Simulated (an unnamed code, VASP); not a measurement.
# Ca2C: VASP beside the unnamed code

```
C Ca
1.0
     0.00000    3.17551    3.12362
     3.17551    0.00000    3.12362
     3.17551    3.17551    0.00000
C Ca
1 2
Direct
  0.00000 0.00000 0.00000
  0.25000 0.25000 0.25000
  0.75000 0.75000 0.75000
```

Change from the starting cell: epitaxial_xy strain +1.5%.

Alike in both runs: task single point; functional PBE; k mesh 8 × 8 × 8; occupations fermi-dirac, width 0.02 eV; no spin polarisation.

```csv
,VASP,unnamed code
version,VASP 6.6.1,unnamed code
potentials or method,"VASP PAW PBE potentials, release 64 (C, Ca_sv)","plane waves, PAW"
plane-wave cutoff (eV),520,420
valence electrons in the cell,24,24
```

The unnamed code gave:

| Property | Result |
| --- | --- |
| pressure (GPa) | -0.8 |
| traceless stress, the component that is largest in VASP (GPa) | 1.49 |

Problem. Which values does VASP return?

Solution. Pressure (GPa): -0.6; traceless stress, the component that is largest in VASP (GPa): 1.49.

How long it took:

|  | VASP | unnamed code |
| --- | --- | --- |
| wall time | not given | 2.7 s |
| run on | 1 core | 2 threads |
| processor | AMD EPYC 7R43 (Zen 3) | Arm Neoverse V1 |
| launch command | `mpirun -np 1 vasp_std > vasp.out` | `dft run input.yaml --threads 2 --pin off --max-ram 2211MiB --backend cpu --events-out ev --progress --plain --runs-dir out` |

Each run was timed once on a shared host, so it is rough. A run may also have computed things that aren't shown. The unnamed code was a development build.
